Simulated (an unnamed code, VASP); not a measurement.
**One calculation of YN, two programs**

```
Y N
1.0
     0.00000    2.47754    2.44331
     2.47754    0.00000    2.44331
     2.47754    2.47754    0.00000
Y N
1 1
Cartesian
  0.0000 0.0000 0.0000
  2.4775 2.4775 2.4433
```

Change from the starting cell: strained cell.

Alike in both runs: functional PBE; k mesh 10 × 10 × 10; occupations gaussian, width 0.01 eV; no spin polarisation.

The unnamed code relaxed the structure, and its values are those at the end. VASP's run is a single point on that final structure, the one shown.

```csv
,VASP,unnamed code
version,VASP 6.6.1,unnamed code
potentials or method,"VASP PAW PBE potentials, release 64 (Y_sv, N), cutoff 600 eV","scalar-relativistic, plane waves, PAW"
valence electrons in the cell,16,16
```

```csv
,VASP,unnamed code,unnamed code less VASP
gap on the k mesh at the Fermi level (eV),0.17,0.17,0.000
least direct gap on the mesh (eV),0.61,0.61,+0.001
pressure (GPa),-2.6,-2.4,+0.25
```

The unnamed code's warnings: stress scf threshold loose.

Time and hardware:

- unnamed code: 0.91 s of wall time on 4 threads of an Arm Neoverse V1, started by `dft run input.yaml --threads 4 --pin off --max-ram 10240MiB --backend cpu --events-out ev --progress --plain --runs-dir out`.

Each time is that of a single run on a host shared with other jobs, which can slow it. The unnamed code's time covers its whole relaxation. The unnamed code was a development build. These times show the scale of the cost.
